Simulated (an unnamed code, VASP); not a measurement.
# Sc in VASP and in the unnamed code

```
CELL_PARAMETERS angstrom
0.00000 2.31308 2.31308
2.31308 0.00000 2.31308
2.31308 2.31308 0.00000
ATOMIC_POSITIONS crystal
Sc 0.00000 0.00000 0.00000
```

Alike in both runs: functional PBE; k mesh 12 × 12 × 12; occupations fermi-dirac, width 0.1 eV; no spin polarisation.

The unnamed code relaxed the structure, and its values are those at the end. VASP's run is a single point on that final structure, the one shown.

|  | VASP | unnamed code |
| --- | --- | --- |
| version | VASP 6.6.1 | unnamed code |
| potentials or method | VASP PAW PBE potentials, release 64 (Sc_sv) | plane waves (420 eV) with PAW, scalar-relativistic |
| plane-wave cutoff (eV) | 500 | 420 |
| valence electrons in the cell | 11 | 11 |

|  | VASP | unnamed code | unnamed code less VASP |
| --- | --- | --- | --- |
| pressure (GPa) | 0.1 | 0.0 | -0.02 |

Run times:

|  | VASP | unnamed code |
| --- | --- | --- |
| wall time | not given | 6.4 s |
| run on | 1 core | 1 thread |
| processor | Intel Xeon 8259CL | Intel Xeon Platinum 8259CL (Skylake/Cascade Lake) |
| launch command | `mpirun -np 1 vasp_std > vasp.out` | `dft run input.yaml --threads 1 --pin off --max-ram 3584MiB --backend cpu --events-out ev --progress --plain --runs-dir out` |

Each time is that of a single run on a host shared with other jobs, which can slow it. The unnamed code's time covers its whole relaxation, of 3 steps. The unnamed code was a development build. These times show the scale of the cost.
